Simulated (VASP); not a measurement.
# Si2Mo (I4/mmm) in VASP: settings compared

The runs below take Si2Mo through single point, relaxation of cell and atoms, with r2SCAN+D3(BJ), PBE+D3(BJ), r2SCAN0.

Everything below comes from runs of VASP 6.6.1. Logs are shortened: lines on timing, memory, paths and dates and some standing lists are left out, and cuts for length are marked.

## Step 1: The cell of the first run

Symmetry: I4/mmm, No. 139, tetragonal system. Conventional cell: a = 3.242 Å, b = 3.242 Å, c = 7.964 Å, α = 90.00°, β = 90.00°, γ = 90.00°. Within 3.5 Å of Mo (site symmetry 4/mmm) lie 10 Si at 2.65 Å and 4 Mo at 3.24 Å. Si (site symmetry 4mm) has 9 Si at 2.65 to 3.24 Å and 5 Mo at 2.65 Å within 3.5 Å.

## Step 2: Single point, r2SCAN+D3(BJ)

POSCAR

```
Si2Mo
1.0
   -1.6210550461      1.6210550461      3.9822230367
    1.6210550461     -1.6210550461      3.9822230367
    1.6210550461      1.6210550461     -3.9822230367
Mo Si
1 2
Direct
    0.0000000000      0.0000000000      0.0000000000
    0.6670000000      0.6670000000      0.0000000000
    0.3330000000      0.3330000000      0.0000000000
```

INCAR.step1

```
SYSTEM = Si2Mo
PREC     = Accurate       ! precision mode
ENCUT    = 520            ! plane-wave cutoff, eV
ISMEAR   = -1             ! smearing method
SIGMA    = 0.05           ! smearing width, eV
LREAL    = .FALSE.        ! projectors in reciprocal space
LASPH    = .TRUE.         ! aspherical terms in the spheres
NELM     = 60             ! most SCF steps
NBANDS   = 18             ! bands
GGA      = PE             ! functional
ALGO     = Normal         ! electronic algorithm
EDIFF    = 1E-4           ! SCF threshold, eV
LWAVE    = .TRUE.         ! write WAVECAR
LCHARG   = .FALSE.        ! write CHGCAR
```

INCAR.step2

```
SYSTEM = Si2Mo
PREC     = Accurate       ! precision mode
ENCUT    = 520            ! plane-wave cutoff, eV
EDIFF    = 1E-6           ! SCF threshold, eV
ISMEAR   = -1             ! smearing method
SIGMA    = 0.05           ! smearing width, eV
LREAL    = .FALSE.        ! projectors in reciprocal space
LASPH    = .TRUE.         ! aspherical terms in the spheres
NELM     = 60             ! most SCF steps
ALGO     = Normal         ! electronic algorithm
ISIF     = 2              ! what is computed and relaxed
LWAVE    = .FALSE.        ! write WAVECAR
LCHARG   = .FALSE.        ! write CHGCAR
METAGGA  = R2SCAN         ! meta-GGA
LMIXTAU  = .TRUE.       
IVDW     = 12             ! dispersion correction
VDW_S6   = 1.0          
VDW_S8   = 0.78981345   
VDW_A1   = 0.49484001   
VDW_A2   = 5.73083694   
NBANDS   = 18             ! bands
ISTART   = 1
```

KPOINTS

```
regular mesh
0
G
  12 12 12
  0 0 0
```

Potentials or basis: VASP PAW PBE potentials, release 64 (Mo_sv, Si).

The run is started by

```
> cat potpaw_PBE.64/Mo_sv/POTCAR potpaw_PBE.64/Si/POTCAR > POTCAR
> cp INCAR.step1 INCAR
> mpirun -np 1 vasp_std > vasp.out
> cp INCAR.step2 INCAR
> mpirun -np 1 vasp_std > vasp.out
```

OUTCAR:

```text
SYSTEM = Si2Mo
   PREC = Accurate
   ENCUT = 520
   EDIFF = 1E-6
   ISMEAR = -1
   LREAL = .FALSE.
   LASPH = .TRUE.
   NELM = 60
   ISIF = 2
   METAGGA = R2SCAN
   IVDW = 12
   ISTART = 1
 IVDW          = 12

 ion  position               nearest neighbor table
   1  0.000  0.000  0.000-   2 2.65   2 2.65   2 2.65   3 2.65   2 2.65   3 2.65   3 2.65   3 2.65
                             2 2.65   3 2.65
   2  0.667  0.667  0.000-   3 2.65   3 2.65   3 2.65   3 2.65   1 2.65   1 2.65   1 2.65   1 2.65
                             1 2.65   3 2.66
   3  0.333  0.333  0.000-   2 2.65   2 2.65   2 2.65   2 2.65   1 2.65   1 2.65   1 2.65   1 2.65
                             1 2.65   2 2.66

  LATTYP: Found a body centered tetragonal cell.
 ALAT       =     3.2421100922
 C/A-ratio  =     2.4565625000

  Lattice vectors:

 A1 = (  -1.6210550461,   1.6210550461,   3.9822230367)
 A2 = (   1.6210550461,  -1.6210550461,   3.9822230367)
 A3 = (   1.6210550461,   1.6210550461,  -3.9822230367)

Analysis of symmetry for initial positions (statically):
=====================================================================
 Subroutine PRICEL returns:
 Original cell was already a primitive cell.

 Routine SETGRP: Setting up the symmetry group for a
 body centered tetragonal supercell.

 Subroutine GETGRP returns: Found 16 space group operations
 (whereof 16 operations were pure point group operations)
 out of a pool of 16 trial point group operations.

The static configuration has the point symmetry D_4h.

Analysis of symmetry for dynamics (positions and initial velocities):
=====================================================================
 Subroutine PRICEL returns:
 Original cell was already a primitive cell.

 Routine SETGRP: Setting up the symmetry group for a
 body centered tetragonal supercell.

 Subroutine GETGRP returns: Found 16 space group operations
 (whereof 16 operations were pure point group operations)
 out of a pool of 16 trial point group operations.

The dynamic configuration has the point symmetry D_4h.

 Subroutine INISYM returns: Found 16 space group operations
 (whereof 16 operations are pure point group operations),
 and found     1 'primitive' translations

----------------------------------------------------------------------------------------

                                     Primitive cell

  volume of cell :      41.8583

[... 88 lines left out ...]
   ENCUT  =  520.0 eV  38.22 Ry    6.18 a.u.   8.54  8.54  8.54*2*pi/ulx,y,z
   NELM   =     60;   NELMIN=  2; NELMDL=  0     # of ELM steps
   EDIFF  = 0.1E-05   stopping-criterion for ELM
   LREAL  =      F    real-space projection
   EDIFFG = 0.1E-04   stopping-criterion for IOM
   NSW    =      0    number of steps for IOM
   IBRION =     -1    ionic relax: 0-MD 1-quasi-New 2-CG
   NFREE  =      0    steps in history (QN), initial steepest desc. (CG)
   ISIF   =      2    stress and relaxation
   ISYM   =      2    0-nonsym 1-usesym 2-fastsym
   POTIM  = 0.5000    time-step for ionic-motion
   TEBEG  =    0.0;   TEEND  =   0.0 temperature during run
   PSTRESS=    0.0 pullay stress
   NELECT =      22.0000    total number of electrons
   NUPDOWN=      -1.0000    fix difference up-down
   EMIN   =  10.00;   EMAX   =-10.00  energy-range for DOS
   EFERMI =   0.00;   METHOD = LEGACY
   ISMEAR =    -1;   SIGMA  =   0.05  broadening in eV -4-tet -1-fermi 0-gaus
   EFERMI_NEDOS =   21; number of points for ismear=-14 and -15
   IALGO  =     38    algorithm
   IMIX   =      4    mixing-type and parameters
     AMIX     =   0.40;   BMIX     =  1.00
     AMIX_MAG =   1.60;   BMIX_MAG =  1.00
  volume/ion in A,a.u.               =      13.95        94.16
  Fermi-wavevector in a.u.,A,eV,Ry     =   1.321160  2.496630 23.748470  1.745463
  Thomas-Fermi vector in A             =   2.450934
   LORBIT       =      0    0 simple, 1 ext, 2 COOP (PROOUT), +10 PAW based schemes
   METAGGA = R2SCAN    functional components
   LHFCALC =     F    Hartree Fock is set to
   AEXX    =    0.0000 exact exchange contribution
   IVDW    =    12    specifies the selected vdW correction
   LEPSILON=     F    determine dielectric tensor
   LRPA    =     F    only Hartree local field effects (RPA)
 non-spin polarized calculation
  energy-cutoff  :      520.00
  volume of cell :       41.86
 maximum number of plane-waves:      1149
 NGX is ok and might be reduce to    36

 number of electron      22.0000000 magnetization

 Free energy of the ion-electron system (eV)
  ---------------------------------------------------
  ext. energy  EPLUGINS =         0.00000000
  ---------------------------------------------------
  free energy    TOTEN  =       -44.95759565 eV

  energy without entropy =      -44.95506903  energy(sigma->0) =      -44.95633234

 E-fermi :  11.6877     XC(G=0): -13.1822

 val. band max:       11.6495192394   @ k =  -0.4167   0.5000   0.3333
 cond. band min:      11.7044027753   @ k =   0.0833   0.0000   0.0000
 fundamental gap:      0.0548835360
 Fermi energy:        11.6877200332

 k-point     1 :       0.0000    0.0000    0.0000
  band No.  band energies     occupation
      1     -51.0189      2.00000
      2     -24.4442      2.00000
      3     -24.3494      2.00000
      4     -24.3494      2.00000
      5      -2.2212      2.00000
      6       5.2250      2.00000
[... 481 lines left out ...]
      5       0.8053      2.00000
      6       3.4401      2.00000
[... 10 lines left out ...]
     17      19.1973      0.00000
     18      20.0136      0.00000

 [... further k-points ...]

------------------------ aborting loop because EDIFF is reached ----------------------------------------

 Edisp (eV)   -0.78391

 E8    (eV) :    -0.2679

  FORCE on cell =-STRESS in cart. coord.  units (eV):
  Direction    XX          YY          ZZ          XY          YZ          ZX
  --------------------------------------------------------------------------------------
  -------------------------------------------------------------------------------------
  Total      -2.78726    -2.78726    -3.76304     0.00000     0.00000     0.00000
  in kB    -106.68606  -106.68606  -144.03495     0.00000     0.00000     0.00000
  external pressure =     -119.14 kB  Pullay stress =        0.00 kB

 VOLUME and BASIS-vectors are now :
 -----------------------------------------------------------------------------
  energy-cutoff  :      520.00
  volume of cell :       41.86
      direct lattice vectors                 reciprocal lattice vectors
    -1.621055046  1.621055046  3.982223037     0.000000000  0.308441099  0.125558010
     1.621055046 -1.621055046  3.982223037     0.308441099  0.000000000  0.125558010
     1.621055046  1.621055046 -3.982223037     0.308441099  0.308441099  0.000000000

 POSITION                                       TOTAL-FORCE (eV/Angst)
 -----------------------------------------------------------------------------------
      0.00000      0.00000      0.00000        -0.000000     -0.000000      0.000000
      0.00000      0.00000      5.31229        -0.000000     -0.000000     -0.416973
      0.00000      0.00000      2.65216         0.000000      0.000000      0.416973
 -----------------------------------------------------------------------------------
    total drift:                                0.000000      0.000000     -0.000000

  FREE ENERGIE OF THE ION-ELECTRON SYSTEM (eV)
  ---------------------------------------------------
  free  energy   TOTEN  =       -45.7415093232 eV

  energy  without entropy=      -45.7389827002  energy(sigma->0) =      -45.74024601
```

OUTCAR.step1:

```text
SYSTEM = Si2Mo
   PREC = Accurate
   ENCUT = 520
   ISMEAR = -1
   LREAL = .FALSE.
   LASPH = .TRUE.
[... 732 lines left out ...]
      0.00000      0.00000      0.00000         0.000000      0.000000      0.000000
      0.00000      0.00000      5.31229         0.000000      0.000000     -0.336160
      0.00000      0.00000      2.65216        -0.000000     -0.000000      0.336160
 -----------------------------------------------------------------------------------
    total drift:                                0.000000      0.000000     -0.000000

  FREE ENERGIE OF THE ION-ELECTRON SYSTEM (eV)
  ---------------------------------------------------
  free  energy   TOTEN  =       -23.2368705212 eV

  energy  without entropy=      -23.2344340342  energy(sigma->0) =      -23.23565228
```

OSZICAR.step1:

```text
N       E                     dE             d eps       ncg     rms          rms(c)
DAV:   1     0.120007222987E+03    0.12001E+03   -0.11186E+04  5868   0.116E+03
DAV:   2    -0.210934617344E+02   -0.14110E+03   -0.13836E+03  6966   0.295E+02
DAV:   3    -0.241671138005E+02   -0.30737E+01   -0.30403E+01  7418   0.389E+01
DAV:   4    -0.241864824354E+02   -0.19369E-01   -0.19038E-01  6860   0.323E+00
DAV:   5    -0.241866298900E+02   -0.14745E-03   -0.14744E-03  6958   0.290E-01    0.195E+01
DAV:   6    -0.234291459809E+02    0.75748E+00   -0.66308E+00  6150   0.161E+01    0.415E+00
DAV:   7    -0.232740585521E+02    0.15509E+00   -0.11097E+00  6092   0.613E+00    0.403E+00
DAV:   8    -0.232377409734E+02    0.36318E-01   -0.10892E-01  6360   0.239E+00    0.462E-01
DAV:   9    -0.232369066293E+02    0.83434E-03   -0.23163E-03  7080   0.374E-01    0.265E-01
DAV:  10    -0.232368705212E+02    0.36108E-04   -0.62516E-04  6484   0.210E-01
   1 F= -.23236871E+02 E0= -.23235652E+02  d E =-.243649E-02
```

Wall time 4.3 min (1 thread of Intel Xeon 6975P-C (Granite Rapids), shared host); peak memory 0.3 GiB.

What came out:

```yaml
Free_energy: -45.7415 eV
Pressure: -11.9 GPa
Largest_force: 0.417 eV/Å
Band_gap_on_the_k_mesh: zero (bands 11 and 12 overlap by 1.08 eV)
Dispersion_energy_per_atom: -0.261 eV
```

Forces in eV/Å, atoms in the order of the input:
```
Mo   0.000  0.000  0.000
Si   0.000  0.000 -0.417
Si   0.000  0.000  0.417
```

Stress tensor (GPa, compression positive):
```
-10.67   0.00   0.00
  0.00 -10.67   0.00
  0.00   0.00 -14.40
```

Caveat: the cell stands under tension; the PAW data sets were made with another functional, which shifts forces and pressure a little.

## Step 3: Single point, r2SCAN+D3(BJ)

This run uses another cell than the first one, of 14.22 Å³/atom.

POSCAR

```
Si2Mo
1.0
   -1.6313805159      1.6313805159      4.0075881985
    1.6313805159     -1.6313805159      4.0075881985
    1.6313805159      1.6313805159     -4.0075881985
Mo Si
1 2
Direct
    0.0000000000      0.0000000000      0.0000000000
    0.6670000000      0.6670000000      0.0000000000
    0.3330000000      0.3330000000      0.0000000000
```

INCAR.step1

```
SYSTEM = Si2Mo
  PREC = Accurate
  ENCUT = 520
  ISMEAR = -1
  SIGMA = 0.05
  LREAL = .False.
  LASPH = .True.
  NELM = 60
  NBANDS = 18
  GGA = PE
  ALGO = Normal
  EDIFF = 1E-4
  LWAVE = .True.
  LCHARG = .False.
```

INCAR.step2

```
SYSTEM = Si2Mo
  PREC = Accurate
  ENCUT = 520
  EDIFF = 1E-6
  ISMEAR = -1
  SIGMA = 0.05
  LREAL = .False.
  LASPH = .True.
  NELM = 60
  ALGO = Normal
  ISIF = 2
  LWAVE = .False.
  LCHARG = .True.
  METAGGA = R2SCAN
  LMIXTAU = .True.
  IVDW = 12
  VDW_S6 = 1.0
  VDW_S8 = 0.78981345
  VDW_A1 = 0.49484001
  VDW_A2 = 5.73083694
  LELF = .True.
  LVHAR = .True.
  NBANDS = 18
  ISTART = 1
```

KPOINTS

```
regular mesh
0
Gamma
  12 12 12
  0 0 0
```

Potentials or basis: VASP PAW PBE potentials, release 64 (Mo_sv, Si).

The run is started by

```
> cat potpaw_PBE.64/Mo_sv/POTCAR potpaw_PBE.64/Si/POTCAR > POTCAR
> cp INCAR.step1 INCAR
> mpirun -np 1 vasp_std > vasp.out
> cp INCAR.step2 INCAR
> mpirun -np 1 vasp_std > vasp.out
```

OUTCAR:

```text
SYSTEM = Si2Mo
   PREC = Accurate
   ENCUT = 520
   EDIFF = 1E-6
   ISMEAR = -1
   LREAL = .False.
   LASPH = .True.
   NELM = 60
   ISIF = 2
   METAGGA = R2SCAN
   IVDW = 12
   ISTART = 1
 IVDW          = 12

 ion  position               nearest neighbor table
   1  0.000  0.000  0.000-   3 2.67   2 2.67   2 2.67   2 2.67   2 2.67   3 2.67   3 2.67   3 2.67
                             2 2.67   3 2.67
   2  0.667  0.667  0.000-   3 2.66   3 2.66   3 2.66   3 2.66   1 2.67   1 2.67   1 2.67   1 2.67
                             1 2.67   3 2.68
[... 702 lines left out ...]

 Edisp (eV)   -0.76888

 E8    (eV) :    -0.2627

  FORCE on cell =-STRESS in cart. coord.  units (eV):
  Direction    XX          YY          ZZ          XY          YZ          ZX
  --------------------------------------------------------------------------------------
  -------------------------------------------------------------------------------------
  Total      -3.65730    -3.65730    -4.76642     0.00000     0.00000     0.00000
  in kB    -137.34639  -137.34639  -178.99855     0.00000     0.00000     0.00000
  external pressure =     -151.23 kB  Pullay stress =        0.00 kB

 VOLUME and BASIS-vectors are now :
 -----------------------------------------------------------------------------
  energy-cutoff  :      520.00
  volume of cell :       42.66
      direct lattice vectors                 reciprocal lattice vectors
    -1.631380516  1.631380516  4.007588198     0.000000000  0.306488888  0.124763318
     1.631380516 -1.631380516  4.007588198     0.306488888  0.000000000  0.124763318
     1.631380516  1.631380516 -4.007588198     0.306488888  0.306488888  0.000000000

 POSITION                                       TOTAL-FORCE (eV/Angst)
 -----------------------------------------------------------------------------------
      0.00000      0.00000      0.00000        -0.000000     -0.000000     -0.000000
      0.00000      0.00000      5.34612         0.000000      0.000000     -0.448376
      0.00000      0.00000      2.66905        -0.000000     -0.000000      0.448376
 -----------------------------------------------------------------------------------
    total drift:                                0.000000      0.000000     -0.000000

  FREE ENERGIE OF THE ION-ELECTRON SYSTEM (eV)
  ---------------------------------------------------
  free  energy   TOTEN  =       -45.6734948843 eV

  energy  without entropy=      -45.6708930138  energy(sigma->0) =      -45.67219395
```

OSZICAR.step1:

```text
N       E                     dE             d eps       ncg     rms          rms(c)
DAV:   1     0.120140459132E+03    0.12014E+03   -0.11215E+04  5876   0.116E+03
DAV:   2    -0.210227861547E+02   -0.14116E+03   -0.13829E+03  6930   0.295E+02
DAV:   3    -0.241504947891E+02   -0.31277E+01   -0.30955E+01  7382   0.392E+01
DAV:   4    -0.241695888456E+02   -0.19094E-01   -0.19070E-01  6876   0.327E+00
DAV:   5    -0.241697215205E+02   -0.13267E-03   -0.13267E-03  6892   0.293E-01    0.186E+01
DAV:   6    -0.234102510939E+02    0.75947E+00   -0.70236E+00  6160   0.163E+01    0.397E+00
DAV:   7    -0.232388808110E+02    0.17137E+00   -0.12238E+00  6126   0.636E+00    0.384E+00
DAV:   8    -0.232019711467E+02    0.36910E-01   -0.11227E-01  6350   0.240E+00    0.468E-01
DAV:   9    -0.232010737793E+02    0.89737E-03   -0.25136E-03  7172   0.382E-01    0.271E-01
DAV:  10    -0.232010411546E+02    0.32625E-04   -0.68401E-04  6438   0.219E-01
   1 F= -.23201041E+02 E0= -.23199757E+02  d E =-.256841E-02
```

Run time: 4.6 min. Hardware: 1 thread of Intel Xeon 6975P-C (Granite Rapids), shared host; peak memory 0.29 GiB.

What came out:

* Free energy: -45.6735 eV
* Pressure: -15.1 GPa
* Largest force: 0.448 eV/Å
* Band gap on the k mesh: zero (bands 11 and 12 overlap by 1.05 eV)
* Dispersion energy per atom: -0.256 eV

Forces on the atoms (eV/Å):
```
Mo   0.000  0.000  0.000
Si   0.000  0.000 -0.448
Si   0.000  0.000  0.448
```

Caveat: the cell stands under tension; the PAW data sets were made with another functional, which shifts forces and pressure a little.

(Part 1 of 2 ends here.)

The gap in the log of VASP goes by the Fermi energy; the results here count the filled bands.